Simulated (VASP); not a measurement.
# Ti2SiC2O2 (an interface model) in VASP: single point with LDA

Aim: the single point of Ti2SiC2O2 (an interface model) with LDA.

All numbers are computed with VASP 6.6.1; they aren't measurements. Logs are shortened: lines on timing, memory, paths and dates and some standing lists are left out, and cuts for length are marked.

**1. The cell of the first run**

The cell holds layers of an interface, 7 atoms: a = 3.022 Å, b = 3.022 Å, c = 22.400 Å, α = 90.00°, β = 90.00°, γ = 120.00°.

**2. Single point, LDA**

Contents of INCAR:

```
SYSTEM = Ti2SiC2O2
PREC = Accurate ; ENCUT = 520
EDIFF = 1E-6 ; ISMEAR = 0
SIGMA = 0.04 ; LREAL = .False.
LASPH = .True. ; NELM = 120
ALGO = Normal ; ISIF = 2
LWAVE = .False. ; LCHARG = .False.
LDIPOL = .True. ; IDIPOL = 3
DIPOL = 0.5 0.5 0.501 ; GGA = CA
NBANDS = 33 ; GGA_COMPAT = .False.
NELMDL = -8
```

Contents of KPOINTS:

```
Automatic mesh
0
Gamma
  12 12 1
  0 0 0
```

Contents of POSCAR:

```
Ti2SiC2O2
1.0
    3.0216695300      0.0000000000      0.0000000000
   -1.5108347650      2.6168425748      0.0000000000
    0.0000000000      0.0000000000     22.4000000000
Si C O Ti
1 2 2 2
Direct
    0.3333333333      0.6666666667      0.3348696182
    0.6666666667      0.3333333333      0.3342632486
    0.6666666667      0.3333333333      0.5670676139
    0.0000000000      0.0000000000      0.4707844510
    0.3333333333      0.6666666667      0.6631068551
    0.3333333333      0.6666666667      0.5100357806
    0.0000000000      0.0000000000      0.6243367183
```

Potentials or basis: VASP PAW LDA potentials, release 64 (Si, C, O, Ti_sv).

On the command line:

```sh
cat potpaw_LDA.64/Si/POTCAR potpaw_LDA.64/C/POTCAR potpaw_LDA.64/O/POTCAR potpaw_LDA.64/Ti_sv/POTCAR > POTCAR
mpirun -np 1 vasp_std > vasp.out
```

OUTCAR:

```text
SYSTEM = Ti2SiC2O2
   PREC = Accurate
   ENCUT = 520
   EDIFF = 1E-6
   ISMEAR = 0
   LREAL = .False.
   LASPH = .True.
   NELM = 120
   ISIF = 2
   GGA = CA
   NELMDL = -8

 ion  position               nearest neighbor table
   1  0.333  0.667  0.335-   2 1.74   2 1.74   2 1.74
   2  0.667  0.333  0.334-   1 1.74   1 1.74   1 1.74
   3  0.667  0.333  0.567-   6 2.16   6 2.16   6 2.16   7 2.17   7 2.17   7 2.17
   4  0.000  0.000  0.471-   6 1.95   6 1.95   6 1.95
   5  0.333  0.667  0.663-   7 1.95   7 1.95   7 1.95
   6  0.333  0.667  0.510-   4 1.95   4 1.95   4 1.95   3 2.16   3 2.16   3 2.16
   7  0.000  0.000  0.624-   5 1.95   5 1.95   5 1.95   3 2.17   3 2.17   3 2.17

  LATTYP: Found a hexagonal cell.
 ALAT       =     3.0216695300
 C/A-ratio  =     7.4131203884

  Lattice vectors:

 A1 = (   3.0216695300,   0.0000000000,   0.0000000000)
 A2 = (  -1.5108347650,   2.6168425748,   0.0000000000)
 A3 = (   0.0000000000,   0.0000000000,  22.4000000000)

Analysis of symmetry for initial positions (statically):
=====================================================================
 Subroutine PRICEL returns:
 Original cell was already a primitive cell.

 Routine SETGRP: Setting up the symmetry group for a
 hexagonal supercell.

 Subroutine GETGRP returns: Found  6 space group operations
 (whereof  6 operations were pure point group operations)
 out of a pool of 24 trial point group operations.

The static configuration has the point symmetry C_3v.

Analysis of symmetry for dynamics (positions and initial velocities):
=====================================================================
 Subroutine PRICEL returns:
 Original cell was already a primitive cell.

 Routine SETGRP: Setting up the symmetry group for a
 hexagonal supercell.

 Subroutine GETGRP returns: Found  6 space group operations
 (whereof  6 operations were pure point group operations)
 out of a pool of 24 trial point group operations.

The dynamic configuration has the point symmetry C_3v.

 Subroutine INISYM returns: Found  6 space group operations
 (whereof  6 operations are pure point group operations),
 and found     1 'primitive' translations

----------------------------------------------------------------------------------------

                                     Primitive cell

  volume of cell :     177.1220

  direct lattice vectors                    reciprocal lattice vectors
     3.021669530  0.000000000  0.000000000     0.330942874  0.191069958  0.000000000
    -1.510834765  2.616842575  0.000000000     0.000000000  0.382139915  0.000000000
     0.000000000  0.000000000 22.400000000     0.000000000  0.000000000  0.044642857

  length of vectors
     3.021669530  3.021669530 22.400000000     0.382139915  0.382139915  0.044642857

  position of ions in fractional coordinates (direct lattice)
     0.333333333  0.666666667  0.334869618
     0.666666667  0.333333333  0.334263249
     0.666666667  0.333333333  0.567067614
     0.000000000  0.000000000  0.470784451
     0.333333333  0.666666667  0.663106855
     0.333333333  0.666666667  0.510035781
     0.000000000  0.000000000  0.624336718

  ion indices of the primitive-cell ions
   primitive index   ion index
                 1           1
                 2           2
                 3           3
                 4           4
                 5           5
                 6           6
                 7           7

----------------------------------------------------------------------------------------

 KPOINTS: Automatic mesh

Automatic generation of k-mesh.
 Grid dimensions read from file:
 generate k-points for:   12   12    1

 Generating k-lattice:

  Cartesian coordinates                     Fractional coordinates (reciprocal lattice)
     0.027578573  0.015922496  0.000000000     0.083333333 -0.000000000  0.000000000
     0.000000000  0.031844993  0.000000000     0.000000000  0.083333333  0.000000000
     0.000000000  0.000000000  0.044642857     0.000000000  0.000000000  1.000000000

  Length of vectors
     0.031844993  0.031844993  0.044642857

  Shift w.r.t. Gamma in fractional coordinates (k-lattice)
     0.000000000  0.000000000  0.000000000

 Subroutine IBZKPT returns following result:
 ===========================================

 Found     19 irreducible k-points:

 Following reciprocal coordinates:
            Coordinates               Weight
  0.000000  0.000000  0.000000      1.000000
  0.083333 -0.000000  0.000000      6.000000
  0.166667  0.000000  0.000000      6.000000
  0.250000  0.000000  0.000000      6.000000
  0.333333  0.000000  0.000000      6.000000
  0.416667 -0.000000  0.000000      6.000000
[... 11 lines left out ...]
  0.333333  0.250000  0.000000     12.000000
  0.333333  0.333333  0.000000      2.000000
   k-points           NKPTS =     19   k-points in BZ     NKDIM =     19   number of bands    NBANDS=     33
   number of dos      NEDOS =    301   number of ions     NIONS =      7
   total plane-waves  NPLWV =  96768
   dimension x,y,z NGX =    24 NGY =   24 NGZ =  168
   dimension x,y,z NGXF=    48 NGYF=   48 NGZF=  336
   ions per type =               1   2   2   2
   NGX,Y,Z   is equivalent  to a cutoff of  13.20, 13.20, 12.47 a.u.
   NGXF,Y,Z  is equivalent  to a cutoff of  26.41, 26.41, 24.94 a.u.
 SYSTEM =  Ti2SiC2O2
   PREC   = accura    normal or accurate (medium, high low for compatibility)
   ISTART =      0    job   : 0-new  1-cont  2-samecut
   ICHARG =      2    charge: 1-file 2-atom 10-const
   ISPIN  =      1    spin polarized calculation?
   LNONCOLLINEAR =      F non collinear calculations
   LSORBIT =      F    spin-orbit coupling
   LASPH  =      T    aspherical Exc in radial PAW
   ENCUT  =  520.0 eV  38.22 Ry    6.18 a.u.   5.62  5.62 41.65*2*pi/ulx,y,z
   NELM   =    120;   NELMIN=  2; NELMDL= -8     # of ELM steps
   EDIFF  = 0.1E-05   stopping-criterion for ELM
   LREAL  =      F    real-space projection
   EDIFFG = 0.1E-04   stopping-criterion for IOM
   NSW    =      0    number of steps for IOM
   IBRION =     -1    ionic relax: 0-MD 1-quasi-New 2-CG
   NFREE  =      0    steps in history (QN), initial steepest desc. (CG)
   ISIF   =      2    stress and relaxation
   ISYM   =      2    0-nonsym 1-usesym 2-fastsym
   POTIM  = 0.5000    time-step for ionic-motion
   TEBEG  =    0.0;   TEEND  =   0.0 temperature during run
   PSTRESS=    0.0 pullay stress
   NELECT =      48.0000    total number of electrons
   NUPDOWN=      -1.0000    fix difference up-down
   EMIN   =  10.00;   EMAX   =-10.00  energy-range for DOS
   EFERMI =   0.00;   METHOD = LEGACY
   ISMEAR =     0;   SIGMA  =   0.04  broadening in eV -4-tet -1-fermi 0-gaus
   EFERMI_NEDOS =   21; number of points for ismear=-14 and -15
   IALGO  =     38    algorithm
   IMIX   =      4    mixing-type and parameters
     AMIX     =   0.40;   BMIX     =  1.00
     AMIX_MAG =   1.60;   BMIX_MAG =  1.00
  volume/ion in A,a.u.               =      25.30       170.75
  Fermi-wavevector in a.u.,A,eV,Ry     =   1.059411  2.001996 15.270515  1.122351
  Thomas-Fermi vector in A             =   2.194755
   LORBIT       =      0    0 simple, 1 ext, 2 COOP (PROOUT), +10 PAW based schemes
   GGA     = CA    functional components
   LHFCALC =     F    Hartree Fock is set to
   AEXX    =    0.0000 exact exchange contribution
   IVDW    =     0    specifies the selected vdW correction
   LEPSILON=     F    determine dielectric tensor
   LRPA    =     F    only Hartree local field effects (RPA)
 non-spin polarized calculation
 Gauss-broadening in eV      SIGMA  =   0.04
  energy-cutoff  :      520.00
  volume of cell :      177.12
 maximum number of plane-waves:      4811
 NGX is ok and might be reduce to    24
   NGX = 11   NGY = 11   NGZ = 83

 dipolmoment           0.000000      0.000000     -0.000916 electrons x Angstroem

 number of electron      48.0000010 magnetization

 dipolmoment           0.000000      0.000000      0.014977 electrons x Angstroem

 Free energy of the ion-electron system (eV)
  ---------------------------------------------------
  ext. energy  EPLUGINS =         0.00000000
  ---------------------------------------------------
  free energy    TOTEN  =       -64.54988297 eV

  energy without entropy =      -64.54921971  energy(sigma->0) =      -64.54955134

 E-fermi :  -0.0261     XC(G=0):  -5.6311

 val. band max:       -0.0430138690   @ k =   0.3333   0.3333   0.0000
 cond. band min:       0.0065707768   @ k =   0.5000   0.0000   0.0000
 fundamental gap:      0.0495846459
 Fermi energy:        -0.0261388355

 k-point     1 :       0.0000    0.0000    0.0000
  band No.  band energies     occupation
      1     -57.3207      2.00000
      2     -57.2855      2.00000
      3     -34.0870      2.00000
      4     -33.8603      2.00000
      5     -33.7566      2.00000
      6     -33.7566      2.00000
[... 25 lines left out ...]
     32       3.2856      0.00000
     33       3.5672      0.00000

 k-point     2 :       0.0833   -0.0000    0.0000
  band No.  band energies     occupation
      1     -57.3158      2.00000
      2     -57.2815      2.00000
      3     -34.0764      2.00000
      4     -33.8700      2.00000
      5     -33.7826      2.00000
      6     -33.7678      2.00000
[... 25 lines left out ...]
     32       3.3077      0.00000
     33       3.7821      0.00000

 k-point     3 :       0.1667    0.0000    0.0000
  band No.  band energies     occupation
      1     -57.3024      2.00000
      2     -57.2708      2.00000
      3     -34.0469      2.00000
      4     -33.9336      2.00000
      5     -33.8723      2.00000
      6     -33.8047      2.00000
[... 25 lines left out ...]
     32       3.3274      0.00000
     33       4.1923      0.00000

 k-point     4 :       0.2500    0.0000    0.0000
  band No.  band energies     occupation
      1     -57.2837      2.00000
      2     -57.2562      2.00000
      3     -34.0566      2.00000
      4     -34.0147      2.00000
      5     -33.9927      2.00000
      6     -33.8192      2.00000
[... 25 lines left out ...]
     32       3.6868      0.00000
     33       4.4767      0.00000

 k-point     5 :       0.3333    0.0000    0.0000
  band No.  band energies     occupation
      1     -57.2645      2.00000
      2     -57.2420      2.00000
      3     -34.1843      2.00000
      4     -34.1336      2.00000
      5     -33.9550      2.00000
      6     -33.8491      2.00000
[... 424 lines left out ...]
 k-point    17 :       0.2500    0.2500    0.0000
  band No.  band energies     occupation
      1     -57.2446      2.00000
      2     -57.2285      2.00000
      3     -34.1998      2.00000
      4     -34.1847      2.00000
      5     -33.9774      2.00000
      6     -33.9320      2.00000
[... 25 lines left out ...]
     32       3.5615      0.00000
     33       4.5086      0.00000

 k-point    18 :       0.3333    0.2500    0.0000
  band No.  band energies     occupation
      1     -57.2369      2.00000
      2     -57.2239      2.00000
      3     -34.2129      2.00000
      4     -34.1865      2.00000
      5     -34.0337      2.00000
      6     -33.9748      2.00000
[... 25 lines left out ...]
     32       3.4890      0.00000
     33       4.3103      0.00000

 k-point    19 :       0.3333    0.3333    0.0000
  band No.  band energies     occupation
      1     -57.2340      2.00000
      2     -57.2224      2.00000
      3     -34.1792      2.00000
      4     -34.1641      2.00000
      5     -34.0912      2.00000
      6     -34.0166      2.00000
[... 25 lines left out ...]
     32       3.9041      0.00000
     33       3.9043      0.00000

------------------------ aborting loop because EDIFF is reached ----------------------------------------

 vacuum level on the upper side and lower side of the slab       (xc-potential included)         0.156        -0.178

  FORCE on cell =-STRESS in cart. coord.  units (eV):
  Direction    XX          YY          ZZ          XY          YZ          ZX
  --------------------------------------------------------------------------------------
  -------------------------------------------------------------------------------------
  Total       -0.3609331     -0.3609331      0.1670670      0.0000000     -0.0000000      0.0000000
  in kB       -3.2648612     -3.2648612      1.5112232      0.0000000     -0.0000000      0.0000000
  external PRESSURE =      -1.6728331 kB  Pullay stress =       0.0000000 kB

 VOLUME and BASIS-vectors are now :
 -----------------------------------------------------------------------------
  energy-cutoff  :      520.00
  volume of cell :      177.12
      direct lattice vectors                 reciprocal lattice vectors
     3.021669530  0.000000000  0.000000000     0.330942874  0.191069958  0.000000000
    -1.510834765  2.616842575  0.000000000     0.000000000  0.382139915  0.000000000
     0.000000000  0.000000000 22.400000000     0.000000000  0.000000000  0.044642857

 POSITION                                       TOTAL-FORCE (eV/Angst)
 -----------------------------------------------------------------------------------
     -0.00000      1.74456      7.50108        -0.000000     -0.000000      0.002517
      1.51083      0.87228      7.48750        -0.000000     -0.000000     -0.002612
      1.51083      0.87228     12.70231        -0.000000     -0.000000     -0.000514
      0.00000      0.00000     10.54557        -0.000000      0.000000     -0.078257
     -0.00000      1.74456     14.85359        -0.000000     -0.000000      0.073474
     -0.00000      1.74456     11.42480         0.000000      0.000000      0.040561
      0.00000      0.00000     13.98514        -0.000000     -0.000000     -0.035169
 -----------------------------------------------------------------------------------
    total drift:                                0.000001     -0.000000      0.000059

  FREE ENERGIE OF THE ION-ELECTRON SYSTEM (eV)
  ---------------------------------------------------
  free  energy   TOTEN  =       -64.5498829654 eV

  energy  without entropy=      -64.5492197102  energy(sigma->0) =      -64.54955134

 vacuum level on the upper side and lower side of the slab         5.608         5.266
```

Wall time 3.1 min (1 thread of Intel Xeon Platinum 8375C at 2.90GHz (Ice Lake), shared host); peak memory 0.3 GiB.

What came out:

| Item | Value |
| --- | --- |
| Free energy | -64.5499 eV |
| Largest force | 0.078 eV/Å |
| Band gap on the k mesh | 0.05 eV (least direct gap 0.58 eV) |

Forces on the atoms (eV/Å):
```
Si   0.000  0.000  0.003
C    0.000  0.000 -0.003
C    0.000  0.000 -0.001
O    0.000  0.000 -0.078
O    0.000  0.000  0.073
Ti   0.000  0.000  0.041
Ti   0.000  0.000 -0.035
```
